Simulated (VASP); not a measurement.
# Bi2Te3 in VASP: further runs

The runs below take Bi2Te3 through relaxation of cell and atoms, with PBE+D3(BJ).

Program: VASP 6.6.1. These are calculated values, not measurements. Logs are shortened: lines on timing, memory, paths and dates and some standing lists are left out, and cuts for length are marked.

## 1. The cell of the first run

The cell holds a slab with vacuum, 10 atoms: a = 4.386 Å, b = 4.386 Å, c = 35.719 Å, α = 90.00°, β = 90.00°, γ = 120.00°.

## 2. Relaxation of cell and atoms, PBE+D3(BJ)

File INCAR:

```
  ALGO = Normal
  EDIFF = 1E-6
  EDIFFG = -0.01
  ENCUT = 600
  GGA = PE
  IBRION = 2
  ISIF = 3
  ISMEAR = 0
  IVDW = 12
  KPAR = 4
  LASPH = True
  LATTICE_CONSTRAINTS = .TRUE. .TRUE. .FALSE.
  LCHARG = False
  LREAL = False
  LWAVE = False
  NELM = 80
  NSW = 90
  PREC = Accurate
  SIGMA = 0.03
```

File KPOINTS:

```
k-points
0
Gamma
  9 9 1
```

File POSCAR:

```
Bi2Te3
1.0
    4.3860000000      0.0000000000      0.0000000000
   -2.1930000000      3.7983874200      0.0000000000
    0.0000000000      0.0000000000     35.7187570000
Te Bi
6 4
Direct
    0.0000000000      0.0000000000      0.2519684500
    0.6666666700      0.3333333300      0.3576984800
    0.3333333300      0.6666666700      0.4634285100
    0.6666666700      0.3333333300      0.5365714900
    0.3333333300      0.6666666700      0.6423015200
    0.0000000000      0.0000000000      0.7480315500
    0.3333333300      0.6666666700      0.3007778800
    0.0000000000      0.0000000000      0.4146190900
    0.0000000000      0.0000000000      0.5853809100
    0.6666666700      0.3333333300      0.6992221200
```

Potentials or basis: VASP PAW PBE potentials, release 64 (Te, Bi_d).

Started as:

```sh
> cat potpaw_PBE.64/Te/POTCAR potpaw_PBE.64/Bi_d/POTCAR > POTCAR
> mpirun -np 4 vasp_std > vasp.out
```

OUTCAR:

```text
EDIFF = 1E-6
   EDIFFG = -0.01
   ENCUT = 600
   GGA = PE
   IBRION = 2
   ISIF = 3
   ISMEAR = 0
   IVDW = 12
   LASPH = True
   LREAL = False
   NELM = 80
   NSW = 90
   PREC = Accurate
 IVDW          = 12

 ion  position               nearest neighbor table
   1  0.000  0.000  0.252-   7 3.07   7 3.07   7 3.07
   2  0.667  0.333  0.358-   7 3.25   7 3.25   7 3.25   8 3.25   8 3.25   8 3.25
   3  0.333  0.667  0.463-   8 3.07   8 3.07   8 3.07   4 3.64   4 3.64   4 3.64
   4  0.667  0.333  0.537-   9 3.07   9 3.07   9 3.07   3 3.64   3 3.64   3 3.64
   5  0.333  0.667  0.642-  10 3.25  10 3.25  10 3.25   9 3.25   9 3.25   9 3.25
   6  0.000  0.000  0.748-  10 3.07  10 3.07  10 3.07
   7  0.333  0.667  0.301-   1 3.07   1 3.07   1 3.07   2 3.25   2 3.25   2 3.25
   8  0.000  0.000  0.415-   3 3.07   3 3.07   3 3.07   2 3.25   2 3.25   2 3.25
   9  0.000  0.000  0.585-   4 3.07   4 3.07   4 3.07   5 3.25   5 3.25   5 3.25
  10  0.667  0.333  0.699-   6 3.07   6 3.07   6 3.07   5 3.25   5 3.25   5 3.25

  LATTYP: Found a hexagonal cell.
 ALAT       =     4.3860000000
 C/A-ratio  =     8.1438114455

  Lattice vectors:

 A1 = (   4.3860000000,   0.0000000000,   0.0000000000)
 A2 = (  -2.1930000000,   3.7983874200,   0.0000000000)
 A3 = (   0.0000000000,   0.0000000000,  35.7187570000)

Analysis of symmetry for initial positions (statically):
=====================================================================
 Subroutine PRICEL returns:
 Original cell was already a primitive cell.

 Routine SETGRP: Setting up the symmetry group for a
 hexagonal supercell.

 Subroutine GETGRP returns: Found 12 space group operations
 (whereof 12 operations were pure point group operations)
 out of a pool of 24 trial point group operations.

The static configuration has the point symmetry D_3d.

Analysis of symmetry for dynamics (positions and initial velocities):
=====================================================================
 Subroutine PRICEL returns:
 Original cell was already a primitive cell.

 Routine SETGRP: Setting up the symmetry group for a
 hexagonal supercell.

 Subroutine GETGRP returns: Found 12 space group operations
 (whereof 12 operations were pure point group operations)
 out of a pool of 24 trial point group operations.

The dynamic configuration has the point symmetry D_3d.

 Subroutine INISYM returns: Found 12 space group operations
 (whereof 12 operations are pure point group operations),
 and found     1 'primitive' translations

----------------------------------------------------------------------------------------

                                     Primitive cell

  volume of cell :     595.0647

  direct lattice vectors                    reciprocal lattice vectors
     4.386000000  0.000000000  0.000000000     0.227998176  0.131634808  0.000000000
    -2.193000000  3.798387420  0.000000000     0.000000000  0.263269617  0.000000000
     0.000000000  0.000000000 35.718757000     0.000000000  0.000000000  0.027996495

  length of vectors
     4.386000000  4.385999999 35.718757000     0.263269617  0.263269617  0.027996495

  position of ions in fractional coordinates (direct lattice)
     0.000000000  0.000000000  0.251968450
     0.666666670  0.333333330  0.357698480
     0.333333330  0.666666670  0.463428510
     0.666666670  0.333333330  0.536571490
     0.333333330  0.666666670  0.642301520
     0.000000000  0.000000000  0.748031550
     0.333333330  0.666666670  0.300777880
     0.000000000  0.000000000  0.414619090
     0.000000000  0.000000000  0.585380910
     0.666666670  0.333333330  0.699222120

  ion indices of the primitive-cell ions
   primitive index   ion index
                 1           1
                 2           2
                 3           3
                 4           4
                 5           5
                 6           6
                 7           7
                 8           8
                 9           9
                10          10

----------------------------------------------------------------------------------------

 KPOINTS: k-points

Automatic generation of k-mesh.
 Grid dimensions read from file:
 generate k-points for:    9    9    1

 Generating k-lattice:

  Cartesian coordinates                     Fractional coordinates (reciprocal lattice)
     0.025333131  0.014626090  0.000000000     0.111111111  0.000000000  0.000000000
     0.000000000  0.029252180  0.000000000     0.000000000  0.111111111  0.000000000
     0.000000000  0.000000000  0.027996495     0.000000000  0.000000000  1.000000000

  Length of vectors
     0.029252180  0.029252180  0.027996495

  Shift w.r.t. Gamma in fractional coordinates (k-lattice)
     0.000000000  0.000000000  0.000000000

 Subroutine IBZKPT returns following result:
 ===========================================

 Found     12 irreducible k-points:

 Following reciprocal coordinates:
            Coordinates               Weight
  0.000000  0.000000  0.000000      1.000000
  0.111111 -0.000000  0.000000      6.000000
  0.222222 -0.000000  0.000000      6.000000
  0.333333 -0.000000  0.000000      6.000000
  0.444444 -0.000000  0.000000      6.000000
  0.111111  0.111111  0.000000      6.000000
  0.222222  0.111111  0.000000     12.000000
  0.333333  0.111111  0.000000     12.000000
  0.444444  0.111111  0.000000      6.000000
  0.222222  0.222222  0.000000      6.000000
  0.333333  0.222222  0.000000     12.000000
  0.333333  0.333333  0.000000      2.000000
   k-points           NKPTS =     12   k-points in BZ     NKDIM =     12   number of bands    NBANDS=     57
   number of dos      NEDOS =    301   number of ions     NIONS =     10
   total plane-waves  NPLWV = 373248
   dimension x,y,z NGX =    36 NGY =   36 NGZ =  288
   dimension x,y,z NGXF=    72 NGYF=   72 NGZF=  576
   ions per type =               6   4
   NGX,Y,Z   is equivalent  to a cutoff of  13.65, 13.65, 13.40 a.u.
   NGXF,Y,Z  is equivalent  to a cutoff of  27.29, 27.29, 26.81 a.u.
 SYSTEM =  unknown system
   PREC   = accura    normal or accurate (medium, high low for compatibility)
   ISTART =      0    job   : 0-new  1-cont  2-samecut
   ICHARG =      2    charge: 1-file 2-atom 10-const
   ISPIN  =      1    spin polarized calculation?
   LNONCOLLINEAR =      F non collinear calculations
   LSORBIT =      F    spin-orbit coupling
   LASPH  =      T    aspherical Exc in radial PAW
   ENCUT  =  600.0 eV  44.10 Ry    6.64 a.u.   8.76  8.76 71.34*2*pi/ulx,y,z
   NELM   =     80;   NELMIN=  2; NELMDL= -5     # of ELM steps
   EDIFF  = 0.1E-05   stopping-criterion for ELM
   LREAL  =      F    real-space projection
   EDIFFG = -.1E-01   stopping-criterion for IOM
   NSW    =     90    number of steps for IOM
   IBRION =      2    ionic relax: 0-MD 1-quasi-New 2-CG
   NFREE  =      1    steps in history (QN), initial steepest desc. (CG)
   ISIF   =      3    stress and relaxation
   ISYM   =      2    0-nonsym 1-usesym 2-fastsym
   POTIM  = 0.5000    time-step for ionic-motion
   TEBEG  =    0.0;   TEEND  =   0.0 temperature during run
   PSTRESS=    0.0 pullay stress
   NELECT =      96.0000    total number of electrons
   NUPDOWN=      -1.0000    fix difference up-down
   EMIN   =  10.00;   EMAX   =-10.00  energy-range for DOS
   EFERMI =   0.00;   METHOD = LEGACY
   ISMEAR =     0;   SIGMA  =   0.03  broadening in eV -4-tet -1-fermi 0-gaus
   EFERMI_NEDOS =   21; number of points for ismear=-14 and -15
   IALGO  =     38    algorithm
   IMIX   =      4    mixing-type and parameters
     AMIX     =   0.40;   BMIX     =  1.00
     AMIX_MAG =   1.60;   BMIX_MAG =  1.00
  volume/ion in A,a.u.               =      59.51       401.57
  Fermi-wavevector in a.u.,A,eV,Ry     =   0.891204  1.684132 10.806355  0.794245
  Thomas-Fermi vector in A             =   2.012994
   LORBIT       =      0    0 simple, 1 ext, 2 COOP (PROOUT), +10 PAW based schemes
   GGA     = PE    functional components
   LHFCALC =     F    Hartree Fock is set to
   AEXX    =    0.0000 exact exchange contribution
   IVDW    =    12    specifies the selected vdW correction
   LEPSILON=     F    determine dielectric tensor
   LRPA    =     F    only Hartree local field effects (RPA)
 conjugate gradient relaxation of ions
 non-spin polarized calculation
 Gauss-broadening in eV      SIGMA  =   0.03
  energy-cutoff  :      600.00
  volume of cell :      595.06
 maximum number of plane-waves:     19886
 NGX is ok and might be reduce to    36
   NGX = 17   NGY = 17   NGZ =143

--------------------------------------- Ionic step        1  -------------------------------------------

 number of electron      95.9999994 magnetization

 Free energy of the ion-electron system (eV)
  ---------------------------------------------------
  ext. energy  EPLUGINS =         0.00000000
  ---------------------------------------------------
  free energy    TOTEN  =       -36.67669737 eV

  energy without entropy =      -36.67669737  energy(sigma->0) =      -36.67669737

------------------------ aborting loop because EDIFF is reached ----------------------------------------

 Edisp (eV)   -3.99172

 E8    (eV) :    -1.9275

  FORCE on cell =-STRESS in cart. coord.  units (eV):
  Direction    XX          YY          ZZ          XY          YZ          ZX
  --------------------------------------------------------------------------------------
  -------------------------------------------------------------------------------------
  Total      -1.03455    -1.03455    -0.87040    -0.00000     0.00000     0.00000
  in kB      -2.78548    -2.78548    -2.34350    -0.00000     0.00000     0.00000
  external pressure =       -2.64 kB  Pullay stress =        0.00 kB
[... 269 lines left out ...]
  energy  without entropy=      -40.6741781225  energy(sigma->0) =      -40.67417812

--------------------------------------- Ionic step        7  -------------------------------------------

 number of electron      95.9999991 magnetization

 Free energy of the ion-electron system (eV)
  ---------------------------------------------------
  ext. energy  EPLUGINS =         0.00000000
  ---------------------------------------------------
  free energy    TOTEN  =       -36.64718508 eV

  energy without entropy =      -36.64718508  energy(sigma->0) =      -36.64718508

 E-fermi :   1.5145     XC(G=0):  -5.6875

 val. band max:        1.3009666029   @ k =   0.0000   0.0000   0.0000
 cond. band min:       1.8813680719   @ k =   0.0000   0.0000   0.0000
 fundamental gap:      0.5804014690
 Fermi energy:         1.5145491527

 k-point     1 :       0.0000    0.0000    0.0000
  band No.  band energies     occupation
      1     -21.7255      2.00000
      2     -21.7255      2.00000
      3     -21.7255      2.00000
      4     -21.7255      2.00000
      5     -21.7146      2.00000
      6     -21.7146      2.00000
[... 750 lines left out ...]
  FREE ENERGIE OF THE ION-ELECTRON SYSTEM (eV)
  ---------------------------------------------------
  free  energy   TOTEN  =       -40.6742006551 eV

  energy  without entropy=      -40.6742006551  energy(sigma->0) =      -40.67420066

 reached required accuracy - stopping structural energy minimisation
```

It took 10 min on 4 MPI ranks of Intel Xeon 6975P-C (Granite Rapids), shared host; peak memory 1.1 GiB.

What came out:

```
Free energy                           : -40.6742 eV
Relaxed cell                          : a = 4.368 Å, b = 4.368 Å, c = 35.719 Å, α = 90.00°, β = 90.00°, γ = 120.00°
Space group after relaxing (to 0.1 Å) : P-3m1 (No. 164)
Energy gained by relaxing             : 0.6 meV/atom
Ionic steps                           : 7
Largest force after relaxing          : 0.008 eV/Å
Band gap on the k mesh                : 0.58 eV
Dispersion energy per atom            : -0.403 eV
```

Forces on the atoms (eV/Å):
```
Te   0.000  0.000  0.006
Te   0.000  0.000  0.001
Te   0.000  0.000  0.008
Te   0.000  0.000 -0.008
Te   0.000  0.000 -0.001
Te   0.000  0.000 -0.006
Bi   0.000  0.000 -0.008
Bi   0.000  0.000  0.003
Bi   0.000  0.000 -0.003
Bi   0.000  0.000  0.008
```

Step by step:
```tsv
step	energy change (eV)	largest force (eV/Å)	pressure (GPa)	volume (Å³)
1	0.0000	0.1175	-0.26	595.06
2	-0.0055	0.0358	0.05	589.14
3	-0.0057	0.0254	0.02	589.97
4	-0.0057	0.0250	0.00	590.24
5	-0.0057	0.0231	-0.01	590.14
6	-0.0058	0.0132	0.00	590.17
7	-0.0058	0.0085	-0.01	590.18
```

Final structure:
```
Te Bi
1.0
     4.36795    0.00000    0.00000
    -2.18397    3.78276    0.00000
     0.00000    0.00000   35.71876
Te Bi
6 4
Direct
  0.00000 0.00000 0.25212
  0.66667 0.33333 0.35773
  0.33333 0.66667 0.46343
  0.66667 0.33333 0.53657
  0.33333 0.66667 0.64227
  0.00000 0.00000 0.74788
  0.33333 0.66667 0.30063
  0.00000 0.00000 0.41462
  0.00000 0.00000 0.58538
  0.66667 0.33333 0.69937
```

Levels at points of the mesh, in eV from the valence-band top:
```
           k point  band 46  band 47  band 48  band 49  band 50  band 51
(0.00, 0.00, 0.00)    -0.67    -0.67     0.00     0.58     0.88     1.03
```

Caveat: spin-orbit coupling is left out, which moves the levels of the heavy elements.

[end of part 1 of 2]
